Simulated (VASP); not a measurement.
# YSi11O23 (a cell with a defect) in VASP: a series of runs

Runs on YSi11O23 (a cell with a defect). Level: PBE. Tasks: single point.

Program: VASP 6.6.1. These are calculated values, not measurements. Logs are shortened: lines on timing, memory, paths and dates and some standing lists are left out, and cuts for length are marked.

## 1. The cell of the first run

The cell holds a defect, 35 atoms: a = 7.454 Å, b = 7.454 Å, c = 10.042 Å, α = 70.32°, β = 70.32°, γ = 71.37°.

## 2. Single point, PBE, collinear spin

Contents of INCAR:

```
SYSTEM = YSi11O23
ALGO = Normal
EDIFF = 1E-6
ENCUT = 520
GGA = PE
GGA_COMPAT = .FALSE.
ISIF = 2
ISMEAR = -1
ISPIN = 2
LASPH = .TRUE.
LCHARG = .TRUE.
LELF = .TRUE.
LMAXMIX = 4
LORBIT = 11
LREAL = Auto
LVHAR = .TRUE.
LWAVE = .FALSE.
MAGMOM = 0.029 0.029 0.029 0.029 0.029 0.029 0.029 0.029 0.029 0.029 0.029 0.029 0.029 0.029 0.029 0.029 0.029 0.029 0.029 0.029 0.029 0.029 0.029 0.029 0.029 0.029 0.029 0.029 0.029 0.029 0.029 0.029 0.029 0.029 0.029
NBANDS = 124
NELM = 200
NUPDOWN = 1.0
PREC = Accurate
SIGMA = 0.01
```

Contents of KPOINTS:

```
Automatic mesh
0
Gamma
  1 1 1
  0.25 0.25 0.25
```

Contents of POSCAR:

```
YSi11O23
1.0
   -2.5104095100      4.3481568300      5.5092742100
    5.0208190300      0.0000000000      5.5092742100
    5.0208190300      8.6963136500      0.0000000000
Si O Y
11 23 1
Direct
    0.4100937700      0.9141280280      0.0497239394
    0.8966026621      0.4143023182      0.2790544486
    0.0063061668     -0.0119907631      0.2492530611
    0.5239568625      0.5132650622     -0.0076827508
   -0.0816814706      0.6336451021      0.4767864881
    0.5828945520      0.0894208672      0.2148753078
    0.3975879805      0.9531354934      0.5345874464
    0.9301796313      0.4227105528      0.7956252916
   -0.0084762948      0.0182367456      0.7490884668
    0.1158226115      0.5792255661      0.9465432656
    0.5866981971      0.0697044182      0.7032160376
   -0.0187533767      0.4613102194      0.3929110380
    0.5096689453      0.9580922683      0.1531245937
    0.0691818556      0.7843440029      0.3751337145
    0.5844789974      0.3024231268      0.1021233469
    0.1734248891     -0.0047865232      0.0960133705
    0.6649190536      0.4734025766      0.3117978243
    0.0166965580      0.5212191251      0.6190855073
    0.8048297980      0.9737823434      0.2283739866
    0.4495378833      0.6766333261      0.0850751033
    0.9833187861      0.1774061581      0.3019305432
    0.4466151943      0.1210160182      0.3754290869
    0.9965219840      0.5380360499      0.1165169714
    0.0840457299      0.4325401019      0.8721444845
    0.5548132600      0.9223584490      0.6264662423
    0.0457557263      0.8095758147      0.8663204007
    0.1835824871      0.0644783187      0.6191034238
    0.7148277990      0.5536543519      0.8570741493
    0.3508689033      0.5196885998      0.9269693236
    0.8246880839      1.0165700589      0.6802375252
    0.4009680052      0.7516598652      0.5114374215
    0.9146246361      0.1992021160      0.8270856976
    0.4920600575      0.0096463188      0.8798940572
    1.4907404271      0.2918646177      0.6333782395
    0.3921683076      0.5063186457      0.4623589784
```

Potentials or basis: VASP PAW PBE potentials, release 64 (Si, O, Y_sv).

Command:

```
> cat potpaw_PBE.64/Si/POTCAR potpaw_PBE.64/O/POTCAR potpaw_PBE.64/Y_sv/POTCAR > POTCAR
> mpirun -np 1 vasp_std > vasp.out
```

OUTCAR:

```text
SYSTEM = YSi11O23
   EDIFF = 1E-6
   ENCUT = 520
   GGA = PE
   ISIF = 2
   ISMEAR = -1
   ISPIN = 2
   LASPH = .TRUE.
   LORBIT = 11
   LREAL = Auto
   NELM = 200
   NUPDOWN = 1.0
   PREC = Accurate

 ion  position               nearest neighbor table
   1  0.410  0.914  0.050-  33 1.60  13 1.62  16 1.63  20 1.63   3 3.00   4 3.03
   2  0.897  0.414  0.279-  17 1.59  23 1.64  21 1.64  12 1.65   5 3.04   3 3.11  35 3.54
   3  0.006  0.988  0.249-  21 1.61  16 1.62  19 1.62  14 1.67   5 2.94   1 3.00   2 3.11   6 3.11

   4  0.524  0.513  0.992-  15 1.61  29 1.61  20 1.63  28 1.63   8 3.01   1 3.03  10 3.09
   5  0.918  0.634  0.477-  12 1.63  18 1.67  14 1.68   3 2.94   2 3.04   8 3.07  35 3.32
   6  0.583  0.089  0.215-  15 1.61  13 1.62  19 1.63  22 1.64   7 2.99   3 3.11
   7  0.398  0.953  0.535-  31 1.59  27 1.63  25 1.64  22 1.67   6 2.99  11 3.00   9 3.07  35 3.65
[... 15 lines left out ...]
  21  0.983  0.177  0.302-   3 1.61   2 1.64
  22  0.447  0.121  0.375-   6 1.64   7 1.67  35 3.14
  23  0.997  0.538  0.117-  10 1.61   2 1.64
  24  0.084  0.433  0.872-   8 1.61  10 1.63
  25  0.555  0.922  0.626-   7 1.64  11 1.65
  26  0.046  0.810  0.866-  10 1.63   9 1.63
  27  0.184  0.064  0.619-   9 1.62   7 1.63
  28  0.715  0.554  0.857-   8 1.63   4 1.63
  29  0.351  0.520  0.927-   4 1.61  10 1.62
  30  0.825  0.017  0.680-   9 1.62  11 1.64
  31  0.401  0.752  0.511-   7 1.59  35 2.07
  32  0.915  0.199  0.827-   8 1.62   9 1.64
  33  0.492  0.010  0.880-   1 1.60  11 1.63
  34  0.491  0.292  0.633-  11 1.60  35 2.07
  35  0.392  0.506  0.462-  34 2.07  31 2.07  17 2.08  18 2.70  14 2.81  22 3.14   5 3.32   2 3.54
                            11 3.55   7 3.65

  LATTYP: Found a base centered monoclinic cell.
 ALAT       =    12.1085520629
 B/A-ratio  =     0.7181959996
 C/A-ratio  =     0.8293013073
 COS(beta)  =    -0.4146506542

  Lattice vectors:

 A1 = (   2.5104095100,  -4.3481568300,  -5.5092742100)
 A2 = (  -5.0208190300,   0.0000000000,  -5.5092742100)
 A3 = (   5.0208190300,   8.6963136500,   0.0000000000)

Analysis of symmetry for initial positions (statically):
=====================================================================
 Subroutine PRICEL returns:
 Original cell was already a primitive cell.

 Routine SETGRP: Setting up the symmetry group for a
 base centered monoclinic supercell.

 Subroutine GETGRP returns: Found  1 space group operations
 (whereof  1 operations were pure point group operations)
 out of a pool of  4 trial point group operations.

The static configuration has the point symmetry C_1 .

Analysis of symmetry for dynamics (positions and initial velocities):
=====================================================================
 Subroutine PRICEL returns:
 Original cell was already a primitive cell.

 Routine SETGRP: Setting up the symmetry group for a
 base centered monoclinic supercell.

 Subroutine GETGRP returns: Found  1 space group operations
 (whereof  1 operations were pure point group operations)
 out of a pool of  4 trial point group operations.

The dynamic configuration has the point symmetry C_1 .

Analysis of structural, dynamic, and magnetic symmetry:
=====================================================================
 Subroutine PRICEL returns:
 Original cell was already a primitive cell.

 Routine SETGRP: Setting up the symmetry group for a
 base centered monoclinic supercell.

 Subroutine GETGRP returns: Found  1 space group operations
 (whereof  1 operations were pure point group operations)
 out of a pool of  4 trial point group operations.

The overall configuration has the point symmetry C_1 .

 Subroutine INISYM returns: Found  1 space group operations
 (whereof  1 operations are pure point group operations),
 and found     1 'primitive' translations

----------------------------------------------------------------------------------------

                                     Primitive cell

  volume of cell :     481.0987

  direct lattice vectors                    reciprocal lattice vectors
    -2.510409510  4.348156830  5.509274210    -0.099585346  0.057495626  0.090756056
     5.020819030  0.000000000  5.509274210     0.099585346 -0.057495626  0.090756056
     5.020819030  8.696313650  0.000000000     0.049792673  0.086243439 -0.045378028
[... 110 lines left out ...]
   total plane-waves  NPLWV = 250880
   dimension x,y,z NGX =    56 NGY =   56 NGZ =   80
   dimension x,y,z NGXF=   112 NGYF=  112 NGZF=  160
   ions per type =              11  23   1
   NGX,Y,Z   is equivalent  to a cutoff of  12.49, 12.49, 13.24 a.u.
   NGXF,Y,Z  is equivalent  to a cutoff of  24.98, 24.98, 26.49 a.u.
 SYSTEM =  YSi11O23
   PREC   = accura    normal or accurate (medium, high low for compatibility)
   ISTART =      0    job   : 0-new  1-cont  2-samecut
   ICHARG =      2    charge: 1-file 2-atom 10-const
   ISPIN  =      2    spin polarized calculation?
   LNONCOLLINEAR =      F non collinear calculations
[... 23 lines left out ...]
  Thomas-Fermi vector in A             =   2.343034
   LORBIT       =     11    0 simple, 1 ext, 2 COOP (PROOUT), +10 PAW based schemes
   GGA     = PE    functional components
   LHFCALC =     F    Hartree Fock is set to
   AEXX    =    0.0000 exact exchange contribution
   IVDW    =     0    specifies the selected vdW correction
   LEPSILON=     F    determine dielectric tensor
   LRPA    =     F    only Hartree local field effects (RPA)
 spin polarized calculation
  energy-cutoff  :      520.00
  volume of cell :      481.10
 maximum number of plane-waves:     12934
 NGX is ok and might be reduce to    56
   NGX = 27   NGY = 27   NGZ = 37

 number of electron     192.9999997 magnetization       1.0000000

 Free energy of the ion-electron system (eV)
  ---------------------------------------------------
  ext. energy  EPLUGINS =         0.00000000
  ---------------------------------------------------
  free energy    TOTEN  =      -275.79308513 eV

  energy without entropy =     -275.79308513  energy(sigma->0) =     -275.79308513

 E-fermi :   1.4727     XC(G=0):  -8.9293

 val. band max:        2.4747156103   @ k =   0.2500   0.2500   0.2500
 cond. band min:       4.2891976030   @ k =   0.2500   0.2500   0.2500
 fundamental gap:      1.8144819928
 Fermi energy:         2.7495808616

 spin component 1

 k-point     1 :       0.2500    0.2500    0.2500
  band No.  band energies     occupation
      1     -38.7477      1.00000
      2     -19.1735      1.00000
      3     -19.1455      1.00000
      4     -19.1250      1.00000
      5     -18.6695      1.00000
      6     -18.3339      1.00000
[... 100 lines left out ...]
    107       9.1818      0.00000
    108       9.2945      0.00000
 Fermi energy:         1.4726791198

 spin component 2

 k-point     1 :       0.2500    0.2500    0.2500
  band No.  band energies     occupation
      1     -38.7464      1.00000
      2     -19.1668      1.00000
      3     -19.1400      1.00000
      4     -19.1229      1.00000
      5     -18.6507      1.00000
      6     -18.3177      1.00000
[... 100 lines left out ...]
    107       9.2811      0.00000
    108       9.3911      0.00000
 [bands above 108 left out]

------------------------ aborting loop because EDIFF is reached ----------------------------------------

  FORCE on cell =-STRESS in cart. coord.  units (eV):
  Direction    XX          YY          ZZ          XY          YZ          ZX
  --------------------------------------------------------------------------------------
  -------------------------------------------------------------------------------------
  Total        6.4372121      5.4446820      5.1710511      1.4111118      2.1146883     -0.8180051
  in kB       21.4375059     18.1321353     17.2208771      4.6993508      7.0424342     -2.7241590
  external PRESSURE =      18.9301727 kB  Pullay stress =       0.0000000 kB

 VOLUME and BASIS-vectors are now :
 -----------------------------------------------------------------------------
  energy-cutoff  :      520.00
  volume of cell :      481.10
      direct lattice vectors                 reciprocal lattice vectors
    -2.510409510  4.348156830  5.509274210    -0.099585346  0.057495626  0.090756056
     5.020819030  0.000000000  5.509274210     0.099585346 -0.057495626  0.090756056
     5.020819030  8.696313650  0.000000000     0.049792673  0.086243439 -0.045378028

 POSITION                                       TOTAL-FORCE (eV/Angst)
 -----------------------------------------------------------------------------------
      3.80982      2.21557      7.29550         0.015681      0.036965      0.038408
      1.23038      6.32531      7.22213         0.012202     -0.060230      0.014424
      6.19624      2.19500      5.47796         0.050886     -0.002577      0.023192
      6.24391     10.90775      5.71434        -0.003308      0.000425     -0.076422
      3.26992      8.13928      8.55019         0.146642     -0.059322     -0.080721
      0.06451      4.40314      3.70397        -0.054570      0.008703      0.100525
[... 27 lines left out ...]
      3.41352      7.64187      4.31159        -0.035785      0.055796      0.000887
      3.87905      5.72603      4.95001         0.013179     -0.011480      0.023080
 -----------------------------------------------------------------------------------
    total drift:                               -0.004340     -0.010696     -0.011167

  FREE ENERGIE OF THE ION-ELECTRON SYSTEM (eV)
  ---------------------------------------------------
  free  energy   TOTEN  =      -275.7930851268 eV

  energy  without entropy=     -275.7930851268  energy(sigma->0) =     -275.79308513

 total charge

# of ion       s       p       d       f       tot
--------------------------------------------------
    1        0.641   0.994   0.000   0.000   1.634
    2        0.647   0.989   0.000   0.000   1.636
    3        0.645   0.986   0.000   0.000   1.632
    4        0.642   0.993   0.000   0.000   1.635
    5        0.716   0.878   0.000   0.000   1.594
    6        0.638   0.982   0.000   0.000   1.620
[... 27 lines left out ...]
   34        1.561   3.589   0.000   0.000   5.150
   35        2.180   6.408   1.069   0.160   9.816
--------------------------------------------------
tot         45.009 101.532   1.069   0.160 147.770

 magnetization (x)

# of ion       s       p       d       f       tot
--------------------------------------------------
    1        0.000   0.000   0.000   0.000   0.000
    2       -0.000   0.000   0.000   0.000  -0.000
    3       -0.000  -0.000   0.000   0.000  -0.000
    4        0.000   0.000   0.000   0.000   0.000
    5        0.131   0.172   0.000   0.000   0.303
    6       -0.000  -0.000   0.000   0.000  -0.000
[... 27 lines left out ...]
   34        0.000   0.003   0.000   0.000   0.003
   35        0.001   0.001   0.000   0.000   0.003
--------------------------------------------------
tot          0.155   0.377   0.000   0.000   0.532
```

Run time: 5.2 min. Hardware: 1 thread of Intel Xeon Platinum 8259CL at 2.50GHz (Skylake/Cascade Lake), shared host; peak memory 0.76 GiB.

What came out:

```
Free energy                                           : -275.7931 eV
Pressure                                              : 1.9 GPa
Largest force                                         : 0.183 eV/Å
Net moment                                            : 1.00 μB per cell
Site moments                                          : Si +0.00, -0.00, +0.30 (each value once); O +0.07, +0.00, +0.05, +0.01, +0.02 (each value once); Y +0.00 μB
Valence electrons inside the program's atomic spheres : Si 1.63, 1.64, 1.59, 1.62 (each value once); O 5.21, 5.24, 5.18, 5.26, 5.16, 5.20, 5.23, 5.15 (each value once); Y 9.82
```

Forces on the atoms (eV/Å):
```
Si   0.016  0.037  0.038
Si   0.012 -0.060  0.014
Si   0.051 -0.003  0.023
Si  -0.003  0.000 -0.076
Si   0.147 -0.059 -0.081
Si  -0.055  0.009  0.101
Si   0.042 -0.028  0.048
Si  -0.065  0.059  0.019
Si  -0.100 -0.003  0.011
Si  -0.098 -0.033  0.075
Si  -0.089  0.007  0.008
O   -0.047 -0.034 -0.031
O    0.112 -0.048 -0.136
O   -0.018 -0.004  0.033
O    0.034 -0.017 -0.016
O   -0.050  0.034 -0.049
O    0.050 -0.002 -0.050
O    0.047  0.014  0.008
O    0.001 -0.014  0.020
O   -0.065  0.056  0.056
O   -0.013 -0.013  0.032
O   -0.026  0.044 -0.053
O   -0.044  0.093  0.011
O    0.058 -0.044 -0.059
O   -0.004  0.007  0.029
O    0.074 -0.003 -0.053
O   -0.057  0.002 -0.069
O   -0.065 -0.067 -0.003
O    0.082  0.007  0.072
O    0.023 -0.007  0.045
O   -0.011 -0.019 -0.034
O    0.071  0.067  0.015
O    0.013 -0.021  0.028
O   -0.036  0.056  0.001
Y    0.013 -0.011  0.023
```

Caveat: the k points lie up to 0.92 Å⁻¹ apart, too coarse for converged energies, forces and pressures; the total moment is fixed, so each spin has its own Fermi level and the state may be an excited one.

## 3. Single point, PBE, collinear spin

Contents of INCAR:

```
SYSTEM = YSi11O23
ALGO     = Normal         ! electronic algorithm
EDIFF    = 1E-6           ! SCF threshold, eV
ENCUT    = 520            ! plane-wave cutoff, eV
GGA      = PE             ! functional
GGA_COMPAT= .False.      
ISIF     = 2              ! what is computed and relaxed
ISMEAR   = -1             ! smearing method
ISPIN    = 2              ! spin polarisation
LASPH    = .True.         ! aspherical terms in the spheres
LCHARG   = .True.         ! write CHGCAR
LELF     = .True.         ! ELF
LMAXMIX  = 4              ! l up to which the mixer works
LORBIT   = 11             ! projections on sites
LREAL    = Auto         
LVHAR    = .True.       
LWAVE    = .False.        ! write WAVECAR
MAGMOM   = 0.029 0.029 0.029 0.029 0.029 0.029 0.029 0.029 0.029 0.029 0.029 0.029 0.029 0.029 0.029 0.029 0.029 0.029 0.029 0.029 0.029 0.029 0.029 0.029 0.029 0.029 0.029 0.029 0.029 0.029 0.029 0.029 0.029 0.029 0.029 ! initial moments
NBANDS   = 124            ! bands
NELM     = 200            ! most SCF steps
NUPDOWN  = 1.0            ! fixed moment
PREC     = Accurate       ! precision mode
SIGMA    = 0.01           ! smearing width, eV
```

KPOINTS is that of step 2.

Contents of POSCAR:

```
YSi11O23
1.0
   -2.5104095100      4.3481568300      5.5092742100
    5.0208190300      0.0000000000      5.5092742100
    5.0208190300      8.6963136500      0.0000000000
Si O Y
11 23 1
Direct
    0.4133068020      0.9356721591      0.0352236842
    0.9690376241      0.3622308371      0.3012932309
    0.0263761716     -0.0431193934      0.2540138682
    0.4992431969      0.5192003922     -0.0103127279
    0.1317266569      0.5138765323      0.4913831319
    0.5724172669      0.0990523059      0.2255821294
    0.3892326290      0.9398604096      0.5448031978
    0.9210348551      0.4094187983      0.8021328674
   -0.0414599378      0.0130509326      0.7433345406
    0.0698547965      0.5980001440      0.9658435433
    0.5190457052      0.1525875915      0.6959238265
    0.0636687536      0.3935749602      0.4150506087
    0.5093685931      0.9552927565      0.1584256880
    0.1079314157      0.7507366810      0.3730905310
    0.5154015582      0.3256595006      0.1290870178
    0.1801340094     -0.0597152438      0.0950975448
    0.7401449293      0.3753000033      0.3617834978
    0.3632150483      0.3737980037      0.5721688760
    0.8030789477      1.0034960421      0.2330287142
    0.5151293888      0.6988811587      0.0446094340
    1.0710681977      0.1395665876      0.2822233189
    0.4314550381      0.1056362169      0.3867752434
    1.0020054339      0.5367075937      0.1453317210
    0.0296783672      0.4373334209      0.9080040260
    0.4795911225      0.9742651741      0.6590837010
   -0.0453790527      0.8153018843      0.8848083852
    0.1515205650     -0.0383996753      0.6126136930
    0.6848470442      0.4726987154      0.8577158032
    0.3057450783      0.5820684182      0.9289825292
    0.7622533367      1.1001041371      0.6785586612
    0.4996907924      0.7332316836      0.5087076256
    0.9859532485      0.1796463850      0.8027254914
    0.4451908420      0.1015446961      0.8813778697
    0.9646388659      0.5539406568      0.6379402986
    0.4970022660      0.5988431702      0.3622500670
```

Potentials or basis: VASP PAW PBE potentials, release 64 (Si, O, Y_sv).

Command:

```
> cat potpaw_PBE.64/Si/POTCAR potpaw_PBE.64/O/POTCAR potpaw_PBE.64/Y_sv/POTCAR > POTCAR
> mpirun -np 1 vasp_std > vasp.out
```

Wall time 4.9 min (1 thread of Intel Xeon Platinum 8259CL at 2.50GHz (Skylake/Cascade Lake), shared host); peak memory 0.76 GiB.

Results (log left out):

```
Free energy                                           : -272.5691 eV
Pressure                                              : -2.5 GPa
Largest force                                         : 0.483 eV/Å
Net moment                                            : 1.00 μB per cell
Site moments                                          : Si +0.01, +0.00, +0.02, +0.16, +0.13 (each value once); O +0.03, +0.00, +0.04, +0.01, +0.02, -0.00 (each value once); Y +0.16 μB
Valence electrons inside the program's atomic spheres : Si 1.58, 1.62, 1.56, 1.61, 1.54, 1.63, 1.57, 1.47 (each value once); O 5.22, 5.18, 5.14, 5.17, 4.94, 5.19, 5.20, 5.23, 5.21, 5.26, 5.15 (each value once); Y 9.91
```

Forces on the atoms (eV/Å):
```
Si   0.011  0.030  0.003
Si  -0.017  0.114  0.072
Si  -0.028  0.067 -0.062
Si   0.004 -0.003 -0.024
Si   0.083 -0.301 -0.009
Si  -0.023 -0.021 -0.060
Si   0.058 -0.016 -0.010
Si   0.021  0.035  0.005
Si  -0.028 -0.003 -0.020
Si  -0.001  0.040  0.016
Si   0.121 -0.222  0.021
O   -0.096 -0.067  0.010
O    0.000 -0.021  0.016
O    0.067 -0.137  0.062
O   -0.037  0.032  0.082
O   -0.020 -0.004  0.023
O    0.056 -0.039 -0.057
O   -0.131  0.454 -0.102
O    0.024 -0.022  0.015
O    0.001  0.003 -0.004
O   -0.005 -0.017  0.014
O    0.021  0.042 -0.008
O    0.007 -0.061 -0.031
O    0.007 -0.054  0.016
O   -0.024 -0.004 -0.016
O    0.020 -0.004  0.022
O    0.008  0.017  0.023
O    0.034 -0.047  0.037
O   -0.006  0.033 -0.069
O    0.049 -0.020 -0.014
O   -0.061 -0.012 -0.034
O    0.014  0.000 -0.026
O   -0.015 -0.090  0.052
O   -0.075  0.326 -0.004
Y   -0.040 -0.030  0.062
```

Stress tensor (GPa, compression positive):
```
 1.68  3.43 -1.34
 3.43 -9.43  0.17
-1.34  0.17  0.26
```

Caveat: the k points lie up to 0.92 Å⁻¹ apart, too coarse for converged energies, forces and pressures; the total moment is fixed, so each spin has its own Fermi level and the state may be an excited one.
